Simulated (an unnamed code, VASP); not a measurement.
CsCl in VASP and in the unnamed code

```
Cs Cl
1.0
     0.00000    3.22920    3.22920
     3.22920    0.00000    3.22920
     3.22920    3.22920    0.00000
Cs Cl
1 1
Direct
  0.00000 0.00000 0.00000
  0.50000 0.50000 0.50000
```

Change from the starting cell: strain -0.080 along x and y, -0.080 along z, atoms carried along.

Alike in both runs: task single point; functional PBEsol; k mesh 6 × 6 × 6; occupations gaussian, width 0.05 eV; no spin polarisation.

|  | VASP | unnamed code |
| --- | --- | --- |
| version | VASP 6.6.1 | unnamed code |
| potentials or method | VASP PAW PBE potentials, release 64 (Cs_sv, Cl), cutoff 500 eV | scalar-relativistic, plane waves, PAW |
| valence electrons in the cell | 16 | 16 |

|  | VASP | unnamed code | unnamed code less VASP |
| --- | --- | --- | --- |
| gap on the k mesh at the Fermi level (eV) | 4.72 | 4.73 | +0.010 |
| least direct gap on the mesh (eV) | 4.72 | 4.73 | +0.010 |
| pressure (GPa) | 5.0 | 4.9 | -0.09 |

VASP's potentials were made for PBE, not for PBEsol.

Spin-orbit coupling is off throughout.
